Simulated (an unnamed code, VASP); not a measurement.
# One calculation of Ge, two programs

INCAR

```
SYSTEM = Ge
PREC = Accurate
ENCUT = 520
EDIFF = 1E-6
ISMEAR = -1
SIGMA = 0.02
LREAL = .False.
LASPH = .True.
NELM = 80
ALGO = Normal
ISIF = 2
LWAVE = .False.
LCHARG = .True.
GGA = PE
LELF = .True.
LVHAR = .True.
NBANDS = 36
```

File KPOINTS:

```
regular mesh
0
Gamma
  12 12 4
  0 0 0
```

The input POSCAR:

```
Ge
1.0
    3.9976152111      0.0000000000      0.0000000000
   -1.9988076055      3.4620363274      0.0000000000
    0.0000000000      0.0000000000      6.5928195154
Ge
4
Direct
    0.3333333333      0.6666666667      0.0003695990
    0.6666666667      0.3333333333      0.5003695990
    0.3333333333      0.6666666667      0.3746304010
    0.6666666667      0.3333333333      0.8746304010
```

Input for the unnamed code:

```yaml
crystal:
  lattice:
    - [3.9976152111, 0.0, 0.0]
    - [-1.9988076055, 3.4620363274, 0.0]
    - [0.0, 0.0, 6.5928195154]
  atoms:
    - { symbol: Ge, position: [0.3333333333, 0.6666666667, 0.000369599] }
    - { symbol: Ge, position: [0.6666666667, 0.3333333333, 0.500369599] }
    - { symbol: Ge, position: [0.3333333333, 0.6666666667, 0.374630401] }
    - { symbol: Ge, position: [0.6666666667, 0.3333333333, 0.874630401] }
kpoints:
  mp_grid: { grid: [12, 12, 4] }
  band_path:
    path:
      - [0.0, 0.0, 0.0]
      - [0.5, 0.0, 0.0]
      - [0.3333333333, 0.3333333333, 0.0]
      - [0.0, 0.0, 0.5]
      - [0.5, 0.0, 0.5]
      - [0.3333333333, 0.3333333333, 0.5]
      - [0.0, 0.0, -0.019002]
      - [-0.000977, 0.0, 0.144531]
    npoints: 1
hamiltonian:
  xc: pbe
scf:
  occupations: { method: fermi_dirac, width: 0.02 }
  n_extra_bands: 5
output:
  forces: true
  stress: true
  eigenvalues: true
```

Alike in both runs: task single point; functional PBE; k mesh 12 × 12 × 4; occupations fermi-dirac, width 0.02 eV; no spin polarisation.

```csv
,VASP,unnamed code
version,VASP 6.6.1,unnamed code
potentials or method,"VASP PAW PBE potentials, release 64 (Ge_d)","plane waves, PAW"
plane-wave cutoff (eV),520,420
valence electrons in the cell,56,56
```

|  | VASP | unnamed code | unnamed code less VASP |
| --- | --- | --- | --- |
| pressure (GPa) | 2.9 | 3.0 | +0.09 |
| rms of the force components (eV/Å) | 0.005 | 0.006 | +0.0004 |

Atom by atom the forces differ by 0.000 eV/Å (rms over components). With one functional, cell and mesh, what is left measures potentials, basis and numerics.

Cost of the runs:

- unnamed code: 3.4 s of wall time on 2 threads of an AMD EPYC 7R13 (Zen 3), started by `dft run input.yaml --threads 2 --pin off --max-ram 20275MiB --backend cpu --events-out ev --progress --plain --runs-dir out`.

Each time is that of a single run on a shared host, so it is rough. A run may also have computed things that aren't shown. The unnamed code was a development build.
